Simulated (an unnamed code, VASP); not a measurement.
# Sn5As3 in VASP and in the unnamed code

```xyz
8
Lattice="3.7073 0.0000 0.0000 0.0000 3.7073 0.0000 0.0000 0.0000 14.6805" Properties=species:S:1:pos:R:3 pbc="T T T"
Sn    0.0000    0.0000   12.8194
Sn    0.0000    0.0000    1.8611
Sn    0.0000    0.0000    5.5028
Sn    0.0000    0.0000    9.1777
Sn    1.8537    1.8537    0.0000
As    1.8537    1.8537    3.6692
As    1.8537    1.8537    7.3402
As    1.8537    1.8537   11.0113
```

Change from the starting cell: species swapped into the Zn5Pd3 type (P4/mmm, No. 123).

Alike in both runs: task relaxation of cell and atoms; functional PBE; k mesh 4 × 4 × 1; occupations gaussian, width 0.2 eV; no spin polarisation.

|  | VASP | unnamed code |
| --- | --- | --- |
| version | VASP 6.6.1 | unnamed code |
| potentials or method | VASP PAW PBE potentials, release 64 (Sn_d, As) | scalar-relativistic, plane waves, PAW |
| plane-wave cutoff (eV) | 600 | 420 |
| valence electrons in the cell | 85 | 115 |

```csv
,VASP,unnamed code,unnamed code less VASP
"gap on the k mesh at the Fermi level, each at its own relaxed structure (eV)",none,none,-
relaxed volume (Å³/atom),24.51,24.95,+0.437
relaxed length of the cell vector where the two differ most in proportion (Å),14.830,13.737,-1.0923
```

A gap of «none» marks a metal or a gap that the smearing closes. One of these differences is far larger than is usual between the two programs; its cause wasn't traced. VASP's potentials hold 85 valence electrons a cell and the unnamed code's 115, so a difference there can come from the potentials and not from the codes.

The k mesh is coarse, so the values compare programs but aren't converged.

Run times:

- unnamed code: 56 s of wall time on 1 thread of an Intel Xeon 6975P-C (Granite Rapids), started by `dft run input.yaml --threads 1 --pin off --max-ram 2560MiB --backend cpu --events-out ev --progress --plain --runs-dir out`.

Each time is that of a single run on a shared host, so it is rough. The unnamed code's time covers its whole relaxation, of 14 steps. The unnamed code was a development build.
